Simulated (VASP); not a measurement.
Wanted: the native input for a VASP 6.6.1 run.

* Task: single point
* Functional: PBE
* Potentials or basis: VASP PAW PBE potentials, release 64 (Co, Ti_sv)
* Cutoff: 600 eV
* k mesh: 1 × 1 × 1
* Occupations: fermi-dirac, width 0.1 eV
* Spin: collinear spin, ferromagnetic start
* Starting moments: [3.0, 3.0, 3.0, 3.0, 3.0, 3.0, 2.0, 2.0, 2.0, 2.0, 2.0, 2.0, 2.0, 2.0, 2.0, 2.0] μB
* Dipole correction: no
* Further INCAR settings: ALGO = Normal; EDIFF = 1e-06; NBANDS = 105

The structure of Ti5Co3 lies in POSCAR:

```
Ti5Co3
1.0
    5.9538580000      0.0000000000      0.0000000000
    0.0000000000      5.9538580000      0.0000000000
    0.0000000000      0.0000000000      5.9538580000
Co Ti
6 10
Direct
    0.0076393000      0.0075627000      0.9933025000
    0.2545601000      0.2581870000      0.2478975000
    0.2504873000      0.2523283000      0.7518480000
    0.0019575000      0.5081032000      0.4972885000
    0.2483435000      0.7466745000      0.7511929000
    0.7523479000      0.2464177000      0.7430139000
    0.9962381000      0.9988849000      0.5060889000
    0.9923946000      0.5080850000      0.0049959000
    0.2445873000      0.7576707000      0.2507648000
    0.5049589000      0.0032100000      0.0075299000
    0.7544364000      0.2530716000      0.2451848000
    0.5047453000      0.9979725000      0.4945357000
    0.4936065000      0.4926814000      0.9954277000
    0.7437739000      0.7492276000      0.2457278000
    0.4970547000      0.5008792000      0.5013676000
    0.7483120000      0.7456498000      0.7427046000
```

The input as run:

INCAR

```
SYSTEM = Ti5Co3
  PREC = Accurate
  ENCUT = 600
  EDIFF = 1E-6
  ISMEAR = -1
  SIGMA = 0.1
  LREAL = .False.
  LASPH = .True.
  NELM = 200
  ALGO = Normal
  ISIF = 2
  LWAVE = .False.
  LCHARG = .True.
  ISPIN = 2
  MAGMOM = 3 3 3 3 3 3 2 2 2 2 2 2 2 2 2 2
  LORBIT = 11
  LMAXMIX = 4
  GGA = PE
  LELF = .True.
  LVHAR = .True.
  NBANDS = 105
  GGA_COMPAT = .False.
```

KPOINTS

```
regular mesh
0
Gamma
  1 1 1
  0 0 0
```

Potentials or basis: VASP PAW PBE potentials, release 64 (Co, Ti_sv).

Run with:

```bash
$ cat potpaw_PBE.64/Co/POTCAR potpaw_PBE.64/Ti_sv/POTCAR > POTCAR
$ mpirun -np 1 vasp_gam > vasp.out
```

Results of the run:

The pressure is 8.6 GPa. The largest force is 2.465 eV/Å and the net moment is 10.28 μB per cell. The site moments are Co +0.55, +1.38, +1.55, +0.47, +1.41, +1.47; Ti +0.35, +0.47, +0.43, +0.19, +0.58, +0.18, +0.11, -0.09, +0.16, +0.56 μB. The valence electrons inside the program's atomic spheres are Co 8.26, 8.29, 8.23, 8.28 (each value once); Ti 10.49, 10.51, 10.60, 10.56, 10.61, 10.68 (each value once).

Caveat: the k points lie up to 1.06 Å⁻¹ apart, too coarse for converged energies, forces and pressures; forces of over 1 eV/Å act on the atoms, so gaps and moduli don't describe the material at rest.

Wall time 4.4 min on 1 thread of Intel Xeon 8481C, on a shared host, peak memory 0.4 GiB.
